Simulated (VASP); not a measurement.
# VMoS3 in VASP: further runs

The runs below take VMoS3 through single point, with PBE.

Program: VASP 6.6.1. These are calculated values, not measurements. Logs are shortened: lines on timing, memory, paths and dates and some standing lists are left out, and cuts for length are marked.

### 1 The cell of the first run

Symmetry: Pm-3m, No. 221, cubic system. The conventional cell has a = 4.683 Å, b = 4.683 Å, c = 4.683 Å, α = 90.00°, β = 90.00°, γ = 90.00°. Within 4.4 Å of V (site symmetry m-3m) lie 12 S at 3.31 Å and 8 Mo at 4.06 Å. Within 3.1 Å of Mo (site symmetry m-3m) lie 6 S at 2.34 Å. Within 3.1 Å of S (site symmetry 4/mmm) lie 2 Mo at 2.34 Å.

The cell was generated, and may not be a known phase.

### 2 Single point, PBE, collinear spin, ferromagnetic start

INCAR reads:

```
SYSTEM = VMoS3
PREC = Accurate ; ENCUT = 500
EDIFF = 1E-6 ; ISMEAR = 0
SIGMA = 0.15 ; LREAL = .False.
LASPH = .True. ; NELM = 200
ALGO = Normal ; ISIF = 2
LWAVE = .False. ; LCHARG = .True.
ISPIN = 2 ; MAGMOM = 2 1 0 0 0
LORBIT = 11 ; LMAXMIX = 4
GGA = PE ; LELF = .True.
LVHAR = .True. ; NBANDS = 34
GGA_COMPAT = .False.
```

KPOINTS reads:

```
Automatic mesh
0
Gamma
  3 3 3
  0 0 0
```

POSCAR reads:

```
VMoS3
1.0
    4.6834432211      0.0000000000      0.0000000000
    0.0000000000      4.6834432211      0.0000000000
    0.0000000000      0.0000000000      4.6834432211
V Mo S
1 1 3
Direct
    0.5000000000      0.5000000000      0.5000000000
    0.0000000000      0.0000000000      0.0000000000
    0.5000000000      0.0000000000      0.0000000000
    0.0000000000      0.5000000000      0.0000000000
    0.0000000000      0.0000000000      0.5000000000
```

Potentials or basis: VASP PAW PBE potentials, release 64 (V_sv, Mo_sv, S).

Started as:

```console
$ cat potpaw_PBE.64/V_sv/POTCAR potpaw_PBE.64/Mo_sv/POTCAR potpaw_PBE.64/S/POTCAR > POTCAR
$ mpirun -np 1 vasp_std > vasp.out
```

OUTCAR:

```text
SYSTEM = VMoS3
   PREC = Accurate
   ENCUT = 500
   EDIFF = 1E-6
   ISMEAR = 0
   LREAL = .False.
   LASPH = .True.
   NELM = 200
   ISIF = 2
   ISPIN = 2
   LORBIT = 11
   GGA = PE

 ion  position               nearest neighbor table
   1  0.500  0.500  0.500-
   2  0.000  0.000  0.000-   3 2.34   4 2.34   5 2.34   5 2.34   4 2.34   3 2.34
   3  0.500  0.000  0.000-   2 2.34   2 2.34
   4  0.000  0.500  0.000-   2 2.34   2 2.34
   5  0.000  0.000  0.500-   2 2.34   2 2.34

  LATTYP: Found a simple cubic cell.
 ALAT       =     4.6834432211

  Lattice vectors:

 A1 = (   4.6834432211,   0.0000000000,   0.0000000000)
 A2 = (   0.0000000000,   4.6834432211,   0.0000000000)
 A3 = (   0.0000000000,   0.0000000000,   4.6834432211)

Analysis of symmetry for initial positions (statically):
=====================================================================
 Subroutine PRICEL returns:
 Original cell was already a primitive cell.

 Routine SETGRP: Setting up the symmetry group for a
 simple cubic supercell.

 Subroutine GETGRP returns: Found 48 space group operations
 (whereof 48 operations were pure point group operations)
 out of a pool of 48 trial point group operations.

The static configuration has the point symmetry O_h .

Analysis of symmetry for dynamics (positions and initial velocities):
=====================================================================
 Subroutine PRICEL returns:
 Original cell was already a primitive cell.

 Routine SETGRP: Setting up the symmetry group for a
 simple cubic supercell.

 Subroutine GETGRP returns: Found 48 space group operations
 (whereof 48 operations were pure point group operations)
 out of a pool of 48 trial point group operations.

The dynamic configuration has the point symmetry O_h .

Analysis of structural, dynamic, and magnetic symmetry:
=====================================================================
 Subroutine PRICEL returns:
 Original cell was already a primitive cell.

 Routine SETGRP: Setting up the symmetry group for a
 simple cubic supercell.

 Subroutine GETGRP returns: Found 48 space group operations
 (whereof 48 operations were pure point group operations)
 out of a pool of 48 trial point group operations.

[... 111 lines left out ...]
   LHFCALC =     F    Hartree Fock is set to
   AEXX    =    0.0000 exact exchange contribution
   IVDW    =     0    specifies the selected vdW correction
   LEPSILON=     F    determine dielectric tensor
   LRPA    =     F    only Hartree local field effects (RPA)
 spin polarized calculation
 Gauss-broadening in eV      SIGMA  =   0.15
  energy-cutoff  :      500.00
  volume of cell :      102.73
 maximum number of plane-waves:      2614
 NGX is ok and might be reduce to    36

 number of electron      45.0000016 magnetization      -0.6441757

 number of electron      45.0000015 magnetization       0.5865476

 Free energy of the ion-electron system (eV)
  ---------------------------------------------------
  ext. energy  EPLUGINS =         0.00000000
  ---------------------------------------------------
  free energy    TOTEN  =       -29.43663608 eV

  energy without entropy =      -29.35498784  energy(sigma->0) =      -29.39581196

 E-fermi :   6.1834     XC(G=0): -10.1193

 val. band max:        6.1798670294   @ k =   0.3333   0.3333   0.0000
 cond. band min:       6.3236158880   @ k =   0.3333   0.0000   0.0000
 fundamental gap:      0.1437488586
 Fermi energy:         6.1834001486

 spin component 1

 k-point     1 :       0.0000    0.0000    0.0000
  band No.  band energies     occupation
      1     -58.1412      1.00000
      2     -56.0847      1.00000
      3     -32.0257      1.00000
      4     -32.0257      1.00000
      5     -32.0257      1.00000
      6     -30.2467      1.00000
[... 137 lines left out ...]
     33      13.2647      0.00000
     34      13.2647      0.00000
 Fermi energy:         6.1834001486

 spin component 2

 k-point     1 :       0.0000    0.0000    0.0000
  band No.  band energies     occupation
      1     -58.3785      1.00000
      2     -55.5402      1.00000
      3     -32.2526      1.00000
      4     -32.2524      1.00000
      5     -32.2522      1.00000
      6     -29.6521      1.00000
[... 137 lines left out ...]
     33      13.2639      0.00000
     34      13.2639      0.00000

------------------------ aborting loop because EDIFF is reached ----------------------------------------

  FORCE on cell =-STRESS in cart. coord.  units (eV):
  Direction    XX          YY          ZZ          XY          YZ          ZX
  --------------------------------------------------------------------------------------
  -------------------------------------------------------------------------------------
  Total        0.0061356      0.0061356      0.0061356     -0.0000000     -0.0000000      0.0000000
  in kB        0.0956906      0.0956906      0.0956906     -0.0000000     -0.0000000      0.0000000
  external PRESSURE =       0.0956906 kB  Pullay stress =       0.0000000 kB

 VOLUME and BASIS-vectors are now :
 -----------------------------------------------------------------------------
  energy-cutoff  :      500.00
  volume of cell :      102.73
      direct lattice vectors                 reciprocal lattice vectors
     4.683443221  0.000000000  0.000000000     0.213518122  0.000000000  0.000000000
     0.000000000  4.683443221  0.000000000     0.000000000  0.213518122  0.000000000
     0.000000000  0.000000000  4.683443221     0.000000000  0.000000000  0.213518122

 POSITION                                       TOTAL-FORCE (eV/Angst)
 -----------------------------------------------------------------------------------
      2.34172      2.34172      2.34172         0.000000      0.000000      0.000000
      0.00000      0.00000      0.00000         0.000000      0.000000      0.000000
      2.34172      0.00000      0.00000         0.000000      0.000000      0.000000
      0.00000      2.34172      0.00000         0.000000      0.000000      0.000000
      0.00000      0.00000      2.34172         0.000000      0.000000      0.000000
 -----------------------------------------------------------------------------------
    total drift:                                0.000000      0.000000      0.000000

  FREE ENERGIE OF THE ION-ELECTRON SYSTEM (eV)
  ---------------------------------------------------
  free  energy   TOTEN  =       -29.4366360764 eV

  energy  without entropy=      -29.3549878449  energy(sigma->0) =      -29.39581196

 total charge

# of ion       s       p       d       tot
------------------------------------------
    1        2.092   5.993   3.016  11.101
    2        2.285   6.233   3.887  12.406
    3        1.343   2.388   0.000   3.730
    4        1.343   2.388   0.000   3.730
    5        1.343   2.388   0.000   3.730
--------------------------------------------------
tot          8.406  19.389   6.903  34.698

 magnetization (x)

# of ion       s       p       d       tot
------------------------------------------
    1        0.033   0.000  -0.295  -0.262
    2        0.008   0.007   0.781   0.796
    3       -0.000  -0.032   0.000  -0.032
    4       -0.000  -0.032   0.000  -0.032
    5       -0.000  -0.032   0.000  -0.032
--------------------------------------------------
tot          0.040  -0.087   0.486   0.439
```

Wall time 1.8 min (1 thread of Intel Xeon (Emerald Rapids), shared host); peak memory 0.25 GiB.

Results:

| Property | Result |
| --- | --- |
| Free energy | -29.4366 eV |
| Pressure | 0.0 GPa |
| Net moment | 0.59 μB per cell |
| Site moments | V -0.26; Mo +0.80; S -0.03 μB |
| Valence electrons inside the program's atomic spheres | V 11.10; Mo 12.41; S 3.73 |

Levels at points of the mesh, in eV from the Fermi level:
Spin up:
```csv
k point,band 21,band 22,band 23,band 24,band 25,band 26
"(0.00, 0.00, 0.00)",-1.20,-1.20,-1.20,-0.11,-0.11,-0.11
```
Spin down:
```tsv
k point	band 19	band 20	band 21	band 22	band 23	band 24	band 25	band 26
(0.00, 0.00, 0.00)	-1.70	-1.70	-1.20	-1.20	-1.20	-0.87	-0.87	0.31
```

Caveat: the k points lie up to 0.45 Å⁻¹ apart.

### 3 Single point, PBE, collinear spin, ferromagnetic start

This run uses another cell than the first one, of 18.95 Å³/atom.

INCAR reads:

```
SYSTEM = VMoS3
PREC     = Accurate       ! precision mode
ENCUT    = 500            ! plane-wave cutoff, eV
EDIFF    = 1E-6           ! SCF threshold, eV
ISMEAR   = 0              ! smearing method
SIGMA    = 0.15           ! smearing width, eV
LREAL    = .FALSE.        ! projectors in reciprocal space
LASPH    = .TRUE.         ! aspherical terms in the spheres
NELM     = 200            ! most SCF steps
ALGO     = Normal         ! electronic algorithm
ISIF     = 2              ! what is computed and relaxed
LWAVE    = .FALSE.        ! write WAVECAR
LCHARG   = .TRUE.         ! write CHGCAR
ISPIN    = 2              ! spin polarisation
MAGMOM   = 2 1 0 0 0      ! initial moments
LORBIT   = 11             ! projections on sites
LMAXMIX  = 4              ! l up to which the mixer works
GGA      = PE             ! functional
LELF     = .TRUE.         ! ELF
LVHAR    = .TRUE.       
NBANDS   = 34             ! bands
GGA_COMPAT= .FALSE.
```

KPOINTS reads:

```
regular mesh
0
G
  3 3 3
  0 0 0
```

POSCAR reads:

```
VMoS3
1.0
    3.2069112057      1.8515110496      2.6597602516
   -3.2069112057      1.8515110496      2.6597602516
    0.0000000000     -3.7030220941      2.6597602552
V Mo S
1 1 3
Direct
    0.5000000000      0.5000000000      0.5000000000
    0.0000000000      0.0000000000      0.0000000000
    0.0000000000      0.5000000000      0.5000000000
    0.5000000000      0.0000000000      0.5000000000
    0.5000000000      0.5000000000      0.0000000000
```

Potentials or basis: VASP PAW PBE potentials, release 64 (V_sv, Mo_sv, S).

Started as:

```console
$ cat potpaw_PBE.64/V_sv/POTCAR potpaw_PBE.64/Mo_sv/POTCAR potpaw_PBE.64/S/POTCAR > POTCAR
$ mpirun -np 1 vasp_std > vasp.out
```

OUTCAR:

```text
SYSTEM = VMoS3
   PREC = Accurate
   ENCUT = 500
   EDIFF = 1E-6
   ISMEAR = 0
   LREAL = .FALSE.
   LASPH = .TRUE.
   NELM = 200
   ISIF = 2
   ISPIN = 2
   LORBIT = 11
   GGA = PE

 ion  position               nearest neighbor table
   1  0.500  0.500  0.500-   3 2.28   4 2.28   4 2.28   3 2.28   5 2.28   5 2.28
   2  0.000  0.000  0.000-
   3  0.000  0.500  0.500-   1 2.28   1 2.28
   4  0.500  0.000  0.500-   1 2.28   1 2.28
   5  0.500  0.500  0.000-   1 2.28   1 2.28
[... 660 lines left out ...]
     3.206911206  1.851511050  2.659760252     0.155913266  0.090016566  0.125324579
    -3.206911206  1.851511050  2.659760252    -0.155913266  0.090016566  0.125324579
     0.000000000 -3.703022094  2.659760255     0.000000000 -0.180033132  0.125324579

 POSITION                                       TOTAL-FORCE (eV/Angst)
 -----------------------------------------------------------------------------------
      0.00000      0.00000      3.98964         0.000000     -0.000000     -0.000000
      0.00000      0.00000      0.00000         0.000000      0.000000      0.000000
     -1.60346     -0.92576      2.65976         0.000000      0.000000     -0.000000
      1.60346     -0.92576      2.65976        -0.000000      0.000000      0.000000
      0.00000      1.85151      2.65976        -0.000000      0.000000     -0.000000
 -----------------------------------------------------------------------------------
    total drift:                               -0.000000     -0.000000      0.000000

  FREE ENERGIE OF THE ION-ELECTRON SYSTEM (eV)
  ---------------------------------------------------
  free  energy   TOTEN  =       -29.5252280281 eV

  energy  without entropy=      -29.4254433049  energy(sigma->0) =      -29.47533567

 total charge

# of ion       s       p       d       tot
------------------------------------------
    1        2.252   6.279   3.089  11.620
    2        2.097   5.994   3.788  11.879
    3        1.357   2.335   0.000   3.692
    4        1.357   2.335   0.000   3.692
    5        1.357   2.335   0.000   3.692
--------------------------------------------------
tot          8.420  19.277   6.877  34.574

 magnetization (x)

# of ion       s       p       d       tot
------------------------------------------
    1        0.001   0.001   0.114   0.115
    2       -0.001  -0.000  -0.041  -0.043
    3       -0.000  -0.001   0.000  -0.002
    4       -0.000  -0.001   0.000  -0.002
    5       -0.000  -0.001   0.000  -0.002
--------------------------------------------------
tot         -0.002  -0.003   0.072   0.068
```

OSZICAR:

```text
N       E                     dE             d eps       ncg     rms          rms(c)
DAV:   1     0.399934643551E+03    0.39993E+03   -0.22906E+04   872   0.124E+03
DAV:   2    -0.999604264793E+01   -0.40993E+03   -0.39219E+03   910   0.356E+02
[... 38 lines left out ...]
DAV:  41    -0.295251692428E+02    0.20603E-04   -0.57253E-05   850   0.353E-02    0.757E-02
DAV:  42    -0.295251444184E+02    0.24824E-04   -0.37652E-05   890   0.324E-02    0.554E-02
DAV:  43    -0.295252046837E+02   -0.60265E-04   -0.29954E-04   930   0.972E-02    0.380E-02
DAV:  44    -0.295252188604E+02   -0.14177E-04   -0.23190E-05   878   0.240E-02    0.382E-02
DAV:  45    -0.295252272976E+02   -0.84372E-05   -0.18252E-05   952   0.201E-02    0.311E-02
DAV:  46    -0.295252280281E+02   -0.73044E-06   -0.84981E-07   494   0.529E-03
   1 F= -.29525228E+02 E0= -.29475336E+02  d E =-.997847E-01  mag=     0.0678
```

It took 2.5 min on 1 thread of Intel Xeon 8481C, shared host; peak memory 0.25 GiB.

Results:

| Item | Value |
| --- | --- |
| Free energy | -29.5252 eV |
| Pressure | -6.1 GPa |
| Net moment | 0.07 μB per cell |
| Site moments | V +0.12; Mo -0.04; S -0.00 μB |
| Valence electrons inside the program's atomic spheres | V 11.62; Mo 11.88; S 3.69 |

Caveat: the k points lie up to 0.46 Å⁻¹ apart.

[end of part 1 of 2]
